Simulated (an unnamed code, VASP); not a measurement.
# NbRu: VASP beside the unnamed code

```
Nb Ru
1.0
     3.18400    0.00000    0.00000
     0.00000    3.18400    0.00000
     0.00000    0.00000    3.18400
Nb Ru
1 1
Direct
  0.02500 0.02500 0.02500
  0.47500 0.47500 0.47500
```

Change from the starting cell: shortest bond scaled by 1.1, LAPW.

Alike in both runs: task single point; functional PBEsol; k mesh 9 × 9 × 9; occupations fermi-dirac, width 0.05 eV; no spin polarisation.

|  | VASP | unnamed code |
| --- | --- | --- |
| version | VASP 6.6.1 | unnamed code |
| potentials or method | VASP PAW PBE potentials, release 64 (Nb_sv, Ru_pv), cutoff 520 eV | all-electron LAPW, scalar-relativistic |

The unnamed code gave:

* pressure (GPa): -5.0
* traceless stress, the component that is largest in VASP (GPa): 1.45
* rms of the force components (eV/Å): 0.642

Problem. Which values does VASP return?

Solution. Pressure (GPa): -5.2; traceless stress, the component that is largest in VASP (GPa): 1.51; rms of the force components (eV/Å): 0.656.

VASP's potentials were made for PBE, not for PBEsol. Atom by atom the forces differ by 0.014 eV/Å (rms over components). The unnamed code ran all-electron here, and VASP with PAW potentials.

Time and hardware:

- unnamed code: 69 s of wall time on 1 thread of an Arm Neoverse V1, started by `dft run input.yaml --threads 1 --pin off --max-ram 2048MiB --backend cpu --events-out ev --progress --plain --runs-dir out`.

Each time is that of a single run on a host shared with other jobs, which can slow it. A run may also have computed things that aren't shown. The unnamed code was a development build.
